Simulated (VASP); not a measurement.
Sr4O, 5 atoms in the cell. Symmetry: P-43m, No. 215, cubic system. Conventional cell: a = 6.128 Å, b = 6.128 Å, c = 6.128 Å, α = 90.00°, β = 90.00°, γ = 90.00°. Within 3.1 Å of Sr (site symmetry 3m) lie 1 O at 2.38 Å. Within 3.1 Å of O (site symmetry -43m) lie 4 Sr at 2.38 Å.  This cell differs from its parent crystal: atoms taken out.

- Program: VASP 6.6.1
- Task: relaxation of cell and atoms
- Functional: PBE
- Potentials or basis: VASP PAW PBE potentials, release 64 (Sr_sv, O)
- Cutoff: 600 eV
- k mesh: 6 × 6 × 6
- Occupations: gaussian, width 0.1 eV
- Spin: no spin polarisation
- Dipole correction: no
- Further INCAR settings: ALGO = Normal; EDIFF = 1e-06; IBRION = 2; EDIFFG = -0.01; NSW = 100; ISIF = 3

Potentials or basis: VASP PAW PBE potentials, release 64 (Sr_sv, O).

Run with:

```bash
$ cat potpaw_PBE.64/Sr_sv/POTCAR potpaw_PBE.64/O/POTCAR > POTCAR
$ mpirun -np 1 vasp_std > vasp.out
```

Hardware: 1 thread of Intel(R) Xeon(R) Platinum 8559C (Emerald Rapids), with other jobs on the host.

Question: Estimate the wall time of this run.

Answer: Run time: 8.2 min on 1 thread of Intel(R) Xeon(R) Platinum 8559C (Emerald Rapids), with other jobs on the host, peak memory 0.43 GiB. Counts: scf iterations 47, k points 20, ion steps 5.
